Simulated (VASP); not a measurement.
Input of a VASP 6.6.1 run:

INCAR

```
SYSTEM = P
  PREC = Accurate
  ENCUT = 600
  EDIFF = 1E-6
  ISMEAR = -1
  SIGMA = 0.05
  LREAL = .FALSE.
  LASPH = .TRUE.
  NELM = 100
  ALGO = Normal
  ISIF = 3
  LWAVE = .FALSE.
  LCHARG = .FALSE.
  GGA = PE
  IBRION = 2
  NSW = 60
  EDIFFG = -0.005
```

The input KPOINTS:

```
Automatic mesh
0
G
  17 17 10
  0 0 0
```

Contents of POSCAR:

```
P
1.0
    2.7756105922      0.0000000000      0.0000000000
   -1.3878052961      2.4037492838      0.0000000000
    0.0000000000      0.0000000000      4.4964891593
P
2
Direct
    0.3333333333      0.6666666667      0.2500000000
    0.6666666667      0.3333333333      0.7500000000
```

Potentials or basis: VASP PAW PBE potentials, release 64 (P).

The run is started by

```sh
$ cat potpaw_PBE.64/P/POTCAR > POTCAR
$ mpirun -np 1 vasp_std > vasp.out
```

**Question.** Estimate the band gap on the k mesh.

**Answer.** Zero (bands 5 and 6 overlap by 10.52 eV).

**Question.** Predict the relaxed volume.

**Answer.** 14.50 Å³/atom.

Final structure:
```yaml
crystal:
  lattice:
    - [2.70458, 0.00000, 0.00000]
    - [-1.35229, 2.34224, 0.00000]
    - [0.00000, 0.00000, 4.57758]
  atoms:
    - { symbol: P, position: [0.33333, 0.66667, 0.25000] }
    - { symbol: P, position: [0.66667, 0.33333, 0.75000] }
```

Time and hardware: the PBE cell relaxation behind this (2 atoms in its input) took 2 min of wall time on one MPI rank of Intel Xeon Platinum 8259CL (Skylake/Cascade Lake). The host was shared with other jobs.
